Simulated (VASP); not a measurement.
# MoSe2 in VASP: notebook, part 2 of 2

VASP 6.6.1. Earlier steps stand in the parts before.

**4. Single point, PBE+D3(BJ)**

INCAR

```
SYSTEM = MoSe2
ALGO = Normal
DIPOL = 0.5 0.5 0.420
EDIFF = 1E-6
ENCUT = 400
GGA = PE
GGA_COMPAT = .FALSE.
IDIPOL = 3
ISIF = 2
ISMEAR = 0
IVDW = 12
LASPH = .TRUE.
LCHARG = .FALSE.
LDIPOL = .TRUE.
LREAL = .FALSE.
LWAVE = .FALSE.
NBANDS = 35
NELM = 120
NELMDL = -8
PREC = Accurate
SIGMA = 0.1
```

KPOINTS

```
k-points
0
G
  12 12 1
  0 0 0
```

POSCAR

```
MoSe2
1.0
    3.2339993172      0.0000000000      0.0000000000
   -1.6169996586      2.8007255645      0.0000000000
    0.0000000000      0.0000000000     24.4440464976
Mo Se
2 4
Direct
    0.0000000000      0.0000000000      0.2551137196
    1.0000000000      1.0000000000      0.5857473260
    0.3333333333      0.6666666667      0.3261335332
    0.6666666667      0.3333333333      0.1840939061
    0.6666666667      0.3333333333      0.6567671396
    0.3333333333      0.6666666667      0.5147275125
```

Potentials or basis: VASP PAW PBE potentials, release 64 (Mo_sv, Se).

Command:

```sh
> cat potpaw_PBE.64/Mo_sv/POTCAR potpaw_PBE.64/Se/POTCAR > POTCAR
> mpirun -np 1 vasp_std > vasp.out
```

OUTCAR:

```text
SYSTEM = MoSe2
   EDIFF = 1E-6
   ENCUT = 400
   GGA = PE
   ISIF = 2
   ISMEAR = 0
   IVDW = 12
   LASPH = .TRUE.
   LREAL = .FALSE.
   NELM = 120
   NELMDL = -8
   PREC = Accurate
 IVDW          = 12

 ion  position               nearest neighbor table
   1  0.000  0.000  0.255-   4 2.55   4 2.55   4 2.55   3 2.55   3 2.55   3 2.55
   2  0.000  0.000  0.586-   6 2.55   6 2.55   6 2.55   5 2.55   5 2.55   5 2.55
   3  0.333  0.667  0.326-   1 2.55   1 2.55   1 2.55
   4  0.667  0.333  0.184-   1 2.55   1 2.55   1 2.55
   5  0.667  0.333  0.657-   2 2.55   2 2.55   2 2.55
   6  0.333  0.667  0.515-   2 2.55   2 2.55   2 2.55

  LATTYP: Found a hexagonal cell.
 ALAT       =     3.2339993172
 C/A-ratio  =     7.5584575320

  Lattice vectors:

 A1 = (   3.2339993172,   0.0000000000,   0.0000000000)
 A2 = (  -1.6169996586,   2.8007255645,   0.0000000000)
 A3 = (   0.0000000000,   0.0000000000,  24.4440464976)

Analysis of symmetry for initial positions (statically):
=====================================================================
 Subroutine PRICEL returns:
 Original cell was already a primitive cell.

 Routine SETGRP: Setting up the symmetry group for a
 hexagonal supercell.

 Subroutine GETGRP returns: Found 12 space group operations
 (whereof  6 operations were pure point group operations)
 out of a pool of 24 trial point group operations.

The static configuration has the point symmetry C_3v.
 The point group associated with its full space group is D_3h.

Analysis of symmetry for dynamics (positions and initial velocities):
=====================================================================
 Subroutine PRICEL returns:
 Original cell was already a primitive cell.

 Routine SETGRP: Setting up the symmetry group for a
 hexagonal supercell.

 Subroutine GETGRP returns: Found 12 space group operations
 (whereof  6 operations were pure point group operations)
 out of a pool of 24 trial point group operations.

[... 131 lines left out ...]
   IVDW    =    12    specifies the selected vdW correction
   LEPSILON=     F    determine dielectric tensor
   LRPA    =     F    only Hartree local field effects (RPA)
 non-spin polarized calculation
 Gauss-broadening in eV      SIGMA  =   0.10
  energy-cutoff  :      400.00
  volume of cell :      221.40
 maximum number of plane-waves:      4053
 NGX is ok and might be reduce to    24
   NGX = 11   NGY = 11   NGZ = 79

 dipolmoment           0.000000      0.000000      0.000146 electrons x Angstroem

 number of electron      51.9999991 magnetization

 dipolmoment           0.000000      0.000000     -0.000004 electrons x Angstroem

 Free energy of the ion-electron system (eV)
  ---------------------------------------------------
  ext. energy  EPLUGINS =         0.00000000
  ---------------------------------------------------
  free energy    TOTEN  =       -38.52813894 eV

  energy without entropy =      -38.51466506  energy(sigma->0) =      -38.52140200

 E-fermi :   1.6808     XC(G=0):  -6.4350

 val. band max:        1.6563784668   @ k =   0.2500   0.2500   0.0000
 cond. band min:       1.7043323687   @ k =   0.2500   0.2500   0.0000
 fundamental gap:      0.0479539019
 Fermi energy:         1.6808238770

 k-point     1 :       0.0000    0.0000    0.0000
  band No.  band energies     occupation
      1     -59.8923      2.00000
      2     -59.8922      2.00000
      3     -34.0157      2.00000
      4     -34.0154      2.00000
      5     -33.8679      2.00000
      6     -33.8679      2.00000
[... 711 lines left out ...]
     34       4.7107      0.00000
     35       7.3978      0.00000

------------------------ aborting loop because EDIFF is reached ----------------------------------------

 vacuum level on the upper side and lower side of the slab       (xc-potential included)        -0.161        -0.162

 Edisp (eV)   -2.25944

 E8    (eV) :    -1.0107

  FORCE on cell =-STRESS in cart. coord.  units (eV):
  Direction    XX          YY          ZZ          XY          YZ          ZX
  --------------------------------------------------------------------------------------
  -------------------------------------------------------------------------------------
  Total      -0.15373    -0.15373    -0.55705     0.00000     0.00000     0.00000
  in kB      -1.11243    -1.11243    -4.03106     0.00000     0.00000     0.00000
  external pressure =       -2.09 kB  Pullay stress =        0.00 kB

 VOLUME and BASIS-vectors are now :
 -----------------------------------------------------------------------------
  energy-cutoff  :      400.00
  volume of cell :      221.40
      direct lattice vectors                 reciprocal lattice vectors
     3.233999317  0.000000000  0.000000000     0.309214660  0.178525167  0.000000000
    -1.616999659  2.800725564  0.000000000     0.000000000  0.357050335  0.000000000
     0.000000000  0.000000000 24.444046498     0.000000000  0.000000000  0.040909757

 POSITION                                       TOTAL-FORCE (eV/Angst)
 -----------------------------------------------------------------------------------
      0.00000      0.00000      6.23601         0.000000     -0.000000      0.019352
      0.00000      0.00000     14.31803         0.000000     -0.000000     -0.019352
     -0.00000      1.86715      7.97202        -0.000000      0.000000      0.100291
      1.61700      0.93358      4.50000         0.000000     -0.000000     -0.028652
      1.61700      0.93358     16.05405         0.000000     -0.000000      0.028652
     -0.00000      1.86715     12.58202        -0.000000      0.000000     -0.100291
 -----------------------------------------------------------------------------------
    total drift:                                0.000000      0.000000     -0.000173

  FREE ENERGIE OF THE ION-ELECTRON SYSTEM (eV)
  ---------------------------------------------------
  free  energy   TOTEN  =       -40.7875792622 eV

  energy  without entropy=      -40.7741053767  energy(sigma->0) =      -40.78084232

 vacuum level on the upper side and lower side of the slab         6.116         6.118
```

OSZICAR:

```text
N       E                     dE             d eps       ncg     rms          rms(c)
DAV:   1     0.348224590493E+03    0.34822E+03   -0.24647E+04  1666   0.104E+03
DAV:   2    -0.181351650930E+02   -0.36636E+03   -0.35609E+03  1709   0.280E+02
DAV:   3    -0.399549643261E+02   -0.21820E+02   -0.21423E+02  1665   0.600E+01
[... 17 lines left out ...]
DAV:  21    -0.385280776684E+02   -0.36811E-04   -0.22812E-06  1129   0.559E-03    0.195E-03
DAV:  22    -0.385281248406E+02   -0.47172E-04   -0.37506E-06  1167   0.611E-03    0.154E-03
DAV:  23    -0.385281361765E+02   -0.11336E-04   -0.95099E-07  1042   0.355E-03    0.464E-04
DAV:  24    -0.385281385935E+02   -0.24170E-05   -0.17161E-07   912   0.141E-03    0.185E-04
DAV:  25    -0.385281389438E+02   -0.35033E-06   -0.43394E-08   891   0.705E-04
   1 F= -.40787579E+02 E0= -.40780842E+02  d E =-.134739E-01
```

stdout:

```text
POSCAR found type information on POSCAR MoSe
 POSCAR found :  2 types and       6 ions
 scaLAPACK will be used
 LDA part: xc-table for (Slater+PW92), standard interpolation
 POSCAR, INCAR and KPOINTS ok, starting setup
 FFT: planning ... GRIDC
 FFT: planning ... GRID_SOFT
 FFT: planning ... GRID
 WAVECAR not read
 entering main loop
```

Run time: 4.7 min. Hardware: 1 thread of Intel Xeon 8481C, shared host; peak memory 0.32 GiB.

What came out:

* Free energy: -40.7876 eV
* Largest force: 0.100 eV/Å
* Band gap on the k mesh: zero (bands 26 and 27 overlap by 0.23 eV)
* Dispersion energy per atom: -0.377 eV

Forces in eV/Å, atoms in the order of the input:
```
Mo   0.000  0.000  0.019
Mo   0.000  0.000 -0.019
Se   0.000  0.000  0.100
Se   0.000  0.000 -0.029
Se   0.000  0.000  0.029
Se   0.000  0.000 -0.100
```

**5. Single point, PBE+D3(BJ)**

INCAR

```
  ALGO = Normal
  DIPOL = 0.5 0.5 0.394
  EDIFF = 1E-6
  ENCUT = 400
  GGA = PE
  GGA_COMPAT = F
  IDIPOL = 3
  ISIF = 2
  ISMEAR = 0
  IVDW = 12
  LASPH = T
  LCHARG = F
  LDIPOL = T
  LREAL = F
  LWAVE = F
  NBANDS = 35
  NELM = 120
  NELMDL = -8
  PREC = Accurate
  SIGMA = 0.1
```

KPOINTS

```
k-points
0
Gamma
  12 12 1
```

POSCAR

```
MoSe2
1.0
    3.2339993172      0.0000000000      0.0000000000
   -1.6169996586      2.8007255645      0.0000000000
    0.0000000000      0.0000000000     24.4440464976
Mo Se
2 4
Direct
    0.0000000000      0.0000000000      0.2551137196
    1.0000000000      1.0000000000      0.5333828372
    0.3333333333      0.6666666667      0.3261335332
    0.6666666667      0.3333333333      0.1840939061
    0.6666666667      0.3333333333      0.6044026507
    0.3333333333      0.6666666667      0.4623630236
```

Command:

```sh
> cat potpaw_PBE.64/Mo_sv/POTCAR potpaw_PBE.64/Se/POTCAR > POTCAR
> mpirun -np 1 vasp_std > vasp.out
```

Run time: 2.7 min. Hardware: 1 thread of Intel Xeon 8481C, shared host; peak memory 0.32 GiB.

It converged, with:

```
Free energy                : -40.8635 eV
Largest force              : 0.151 eV/Å
Band gap on the k mesh     : zero (bands 26 and 27 overlap by 0.22 eV)
Dispersion energy per atom : -0.406 eV
```

Forces in eV/Å, atoms in the order of the input:
```
Mo   0.000  0.000 -0.017
Mo   0.000  0.000  0.017
Se   0.000  0.000 -0.151
Se   0.000  0.000  0.009
Se   0.000  0.000 -0.009
Se   0.000  0.000  0.151
```

Levels at points of the mesh, in eV from the Fermi level:
```tsv
k point	band 22	band 23	band 24	band 25	band 26	band 27	band 28	band 29	band 30	band 31
(0.00, 0.00, 0.00)	-0.90	-0.67	-0.67	-0.67	-0.67	0.68	0.68	0.78	0.78	3.33
(0.50, 0.00, 0.00)	-2.43	-2.28	-1.94	-1.05	-0.94	1.23	1.23	1.44	1.67	3.14
```

**6. Single point, PBE+D3(BJ)**

INCAR

```
SYSTEM = MoSe2
PREC = Accurate ; ENCUT = 400
EDIFF = 1E-6 ; ISMEAR = 0
SIGMA = 0.1 ; LREAL = .FALSE.
LASPH = .TRUE. ; NELM = 120
ALGO = Normal ; ISIF = 2
LWAVE = .FALSE. ; LCHARG = .TRUE.
LDIPOL = .TRUE. ; IDIPOL = 3
DIPOL = 0.5 0.5 0.389 ; GGA = PE
IVDW = 12 ; LELF = .TRUE.
LVHAR = .TRUE. ; LVACPOTAV = .TRUE.
NBANDS = 35 ; GGA_COMPAT = .FALSE.
NELMDL = -8
```

KPOINTS

```
regular mesh
0
G
  12 12 1
  0 0 0
```

POSCAR

```
MoSe2
1.0
    3.2339993172      0.0000000000      0.0000000000
   -1.6169996586      2.8007255645      0.0000000000
    0.0000000000      0.0000000000     24.4440464976
Mo Se
2 4
Direct
    0.0000000000      0.0000000000      0.2551137196
    1.0000000000      1.0000000000      0.5231553980
    0.3333333333      0.6666666667      0.3261335332
    0.6666666667      0.3333333333      0.1840939061
    0.6666666667      0.3333333333      0.5941752115
    0.3333333333      0.6666666667      0.4521355844
```

Potentials or basis: VASP PAW PBE potentials, release 64 (Mo_sv, Se).

Command:

```sh
> cat potpaw_PBE.64/Mo_sv/POTCAR potpaw_PBE.64/Se/POTCAR > POTCAR
> mpirun -np 1 vasp_std > vasp.out
```

Run time: 3.6 min. Hardware: 1 thread of Intel Xeon 8481C, shared host; peak memory 0.32 GiB.

Results (log left out):

| Quantity | Value |
| --- | --- |
| Free energy | -40.7840 eV |
| Largest force | 0.479 eV/Å |
| Band gap on the k mesh | zero (bands 26 and 27 overlap by 0.24 eV) |
| Dispersion energy per atom | -0.414 eV |

Forces in eV/Å, atoms in the order of the input:
```
Mo   0.000  0.000 -0.069
Mo   0.000  0.000  0.069
Se   0.000  0.000 -0.479
Se   0.000  0.000  0.031
Se   0.000  0.000 -0.031
Se   0.000  0.000  0.479
```

Levels at points of the mesh, in eV from the Fermi level:
```tsv
k point	band 23	band 24	band 25	band 26	band 27	band 28	band 29	band 30
(0.00, 0.00, 0.00)	-0.66	-0.66	-0.65	-0.65	0.64	0.64	0.81	0.81
(0.50, 0.00, 0.00)	-2.28	-1.73	-1.09	-0.91	1.25	1.25	1.39	1.71
```

**7. Single point, PBE+D3(BJ)**

INCAR

```
  ALGO = Normal
  DIPOL = 0.5 0.5 0.384
  EDIFF = 1E-6
  ENCUT = 400
  GGA = PE
  GGA_COMPAT = False
  IDIPOL = 3
  ISIF = 2
  ISMEAR = 0
  IVDW = 12
  LASPH = True
  LCHARG = False
  LDIPOL = True
  LREAL = False
  LWAVE = False
  NBANDS = 35
  NELM = 120
  NELMDL = -8
  PREC = Accurate
  SIGMA = 0.1
```

KPOINTS

```
k-points
0
Gamma
  12 12 1
```

POSCAR

```
MoSe2
1.0
    3.2339993172      0.0000000000      0.0000000000
   -1.6169996586      2.8007255645      0.0000000000
    0.0000000000      0.0000000000     24.4440464976
Mo Se
2 4
Direct
    0.0000000000      0.0000000000      0.2551137196
    1.0000000000      1.0000000000      0.5121097636
    0.3333333333      0.6666666667      0.3261335332
    0.6666666667      0.3333333333      0.1840939061
    0.6666666667      0.3333333333      0.5831295771
    0.3333333333      0.6666666667      0.4410899501
```

Command:

```sh
> cat potpaw_PBE.64/Mo_sv/POTCAR potpaw_PBE.64/Se/POTCAR > POTCAR
> mpirun -np 1 vasp_std > vasp.out
```

Wall time 5.8 min (1 thread of Intel Xeon 8481C, shared host); peak memory 0.32 GiB.

Results (log left out):

- Free energy: -40.5515 eV
- Largest force: 1.175 eV/Å
- Band gap on the k mesh: zero (bands 26 and 27 overlap by 0.29 eV)
- Dispersion energy per atom: -0.425 eV

Forces in eV/Å, atoms in the order of the input:
```
Mo   0.000  0.000 -0.172
Mo   0.000  0.000  0.172
Se   0.000  0.000 -1.175
Se   0.000  0.000  0.056
Se   0.000  0.000 -0.056
Se   0.000  0.000  1.175
```

Levels at points of the mesh, in eV from the Fermi level:
| k point | band 22 | band 23 | band 24 | band 25 | band 26 | band 27 | band 28 | band 29 | band 30 | band 31 |
| --- | --- | --- | --- | --- | --- | --- | --- | --- | --- | --- |
| (0.00, 0.00, 0.00) | -0.62 | -0.62 | -0.61 | -0.61 | -0.27 | 0.57 | 0.57 | 0.88 | 0.88 | 3.22 |
| (0.50, 0.00, 0.00) | -2.31 | -2.26 | -1.35 | -1.15 | -0.84 | 1.30 | 1.30 | 1.36 | 1.78 | 3.00 |

**8. Overview**

| cell | gap on the mesh (eV) | largest force (eV/Å) |
| --- | --- | --- |
| as given, atomic positions A | none | 0.10 |
| as given, atomic positions B | none | 0.02 |
| as given, atomic positions C | none | 0.10 |
| as given, atomic positions D | none | 0.15 |
| as given, atomic positions E | none | 0.48 |
| as given, atomic positions F | none | 1.18 |

Alike in all rows: task single point; level PBE+D3(BJ); potentials or basis VASP PAW PBE potentials, release 64 (Mo_sv, Se); no spin polarisation; k mesh 12 × 12 × 1; cutoff (eV) 400; smearing gaussian 0.1 eV.

Total energies depend on the potentials used, so only differences within one code and one set of settings carry meaning.

The gap in the log of VASP goes by the Fermi energy; the results here count the filled bands.